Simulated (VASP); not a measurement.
Write the native input for VASP 6.6.1 that does the following.

```yaml
Task: single point
Functional: LDA
Potentials_or_basis: VASP PAW LDA potentials, release 64 (Ti_sv, O)
Cutoff: 600 eV
k_mesh: 5 × 5 × 4
Occupations: gaussian, width 0.01 eV
Spin: no spin polarisation
Dipole_correction: no
Further_INCAR_settings: ALGO = Normal; EDIFF = 1e-06; NBANDS = 33
```

The structure of TiO2 lies in POSCAR:

```
TiO2
1.0
    2.7060340000     -2.7066550000      0.0000000000
    2.7060340000      2.7066550000      0.0000000000
   -2.6335310000      0.0000000000      4.7966370000
Ti O
2 4
Direct
    0.1341099992      0.8658900008      0.2500000000
    0.8658900008      0.1341099992      0.7500000000
    0.3312209996      0.0887550001      0.6671490004
    0.6687790004      0.9112449999      0.3328509996
    0.9112449999      0.6687790004      0.8328509996
    0.0887550001      0.3312209996      0.1671490004
```

One way to write it, as run:

INCAR

```
SYSTEM = TiO2
PREC = Accurate
ENCUT = 600
EDIFF = 1E-6
ISMEAR = 0
SIGMA = 0.01
LREAL = .False.
LASPH = .True.
NELM = 120
ALGO = Normal
ISIF = 2
LWAVE = .False.
LCHARG = .False.
NBANDS = 33
GGA_COMPAT = .False.
```

KPOINTS

```
regular mesh
0
Gamma
  5 5 4
  0 0 0
```

Potentials or basis: VASP PAW LDA potentials, release 64 (Ti_sv, O).

The run is started by

```sh
$ cat potpaw_LDA.64/Ti_sv/POTCAR potpaw_LDA.64/O/POTCAR > POTCAR
$ mpirun -np 1 vasp_std > vasp.out
```

It gave:

```
Pressure               : -12.1 GPa
Largest force          : 0.319 eV/Å
Band gap on the k mesh : 1.93 eV (least direct gap 2.28 eV)
```

Caveat: the cell stands under tension.

Wall time 79 s on 1 thread of Intel(R) Xeon(R) Processor (Emerald Rapids) (shared host), peak memory 0.22 GiB.
